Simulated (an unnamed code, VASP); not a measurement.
**One calculation of TiO2, two programs**

Contents of INCAR:

```
SYSTEM = TiO2
  PREC = Accurate
  ENCUT = 520
  EDIFF = 1E-7
  ISMEAR = 0
  SIGMA = 0.05
  LREAL = .False.
  LASPH = .True.
  NELM = 150
  ALGO = Normal
  ISIF = 2
  LWAVE = .False.
  LCHARG = .False.
  LMAXMIX = 4
  LDAU = .True.
  LDAUTYPE = 2
  LDAUL = 2 -1
  LDAUU = 4 0
  LDAUJ = 0 0
  LDAUPRINT = 1
  GGA = PE
  NBANDS = 33
```

File KPOINTS:

```
regular mesh
0
Gamma
  8 8 8
  0 0 0
```

File POSCAR:

```
TiO2
1.0
   -2.0560227262      2.0560227262      4.2140241797
    2.0560227262     -2.0560227262      4.2140241797
    2.0560227262      2.0560227262     -4.2140241797
Ti O
2 4
Direct
    0.0000000000      0.0000000000      0.0000000000
    0.7500000000      0.2500000000      0.5000000000
    0.2052277854      0.2052277854      0.0000000000
    0.9552277854      0.4552277854      0.5000000000
    0.5447722146      0.0447722146      0.5000000000
    0.7947722146      0.7947722146      0.0000000000
```

Input for the unnamed code:

```yaml
crystal:
  lattice:
    - [-2.0560227262, 2.0560227262, 4.2140241797]
    - [2.0560227262, -2.0560227262, 4.2140241797]
    - [2.0560227262, 2.0560227262, -4.2140241797]
  atoms:
    - { symbol: Ti, position: [0.0, 0.0, 0.0] }
    - { symbol: Ti, position: [0.75, 0.25, 0.5] }
    - { symbol: O, position: [0.2052277854, 0.2052277854, 0.0] }
    - { symbol: O, position: [0.9552277854, 0.4552277854, 0.5] }
    - { symbol: O, position: [0.5447722146, 0.0447722146, 0.5] }
    - { symbol: O, position: [0.7947722146, 0.7947722146, 0.0] }
basis:
  ecutwfc: 520.0
kpoints:
  mp_grid: { grid: [8, 8, 8] }
hamiltonian:
  xc: pbe
  pseudopotentials: { kind: paw, paw: { folder: soft_1 } }
  hubbard: { sites: [{ species: Ti, l: d, u_eff: 4.0 }] }
scf:
  occupations: { method: gaussian, width: 0.05 }
output:
  forces: true
  stress: true
  eigenvalues: true
```

Alike in both runs: task single point; functional PBE; k mesh 8 × 8 × 8; occupations gaussian, width 0.05 eV; no spin polarisation; Hubbard terms Ti d U = 4.0 eV.

|  | VASP | unnamed code |
| --- | --- | --- |
| version | VASP 6.6.1 | unnamed code |
| potentials or method | VASP PAW PBE potentials, release 64 (Ti_sv, O) | scalar-relativistic, plane waves, PAW |
| plane-wave cutoff (eV) | 520 | 520 |
| valence electrons in the cell | 48 | 48 |

```csv
,VASP,unnamed code,unnamed code less VASP
gap on the k mesh at the Fermi level (eV),2.64,2.78,+0.133
least direct gap on the mesh (eV),2.66,2.80,+0.136
pressure (GPa),25.6,21.5,-4.08
"traceless stress, the component that is largest in VASP (GPa)",62.80,58.04,-4.761
rms of the force components (eV/Å),2.636,2.375,-0.2610
```

The programs project onto different local orbitals, so the same U acts differently, and such runs can settle in different states. Atom by atom the forces differ by 0.261 eV/Å (rms over components).

How long it took:

- unnamed code: 11 s of wall time on 2 threads of an Arm Neoverse V1, started by `dft run input.yaml --threads 2 --pin off --max-ram 4096MiB --backend cpu --events-out ev --progress --plain --runs-dir out`.

Each time is that of a single run on a shared host, so it is rough. A run may also have computed things that aren't shown. The unnamed code was a development build. These times show the scale of the cost.
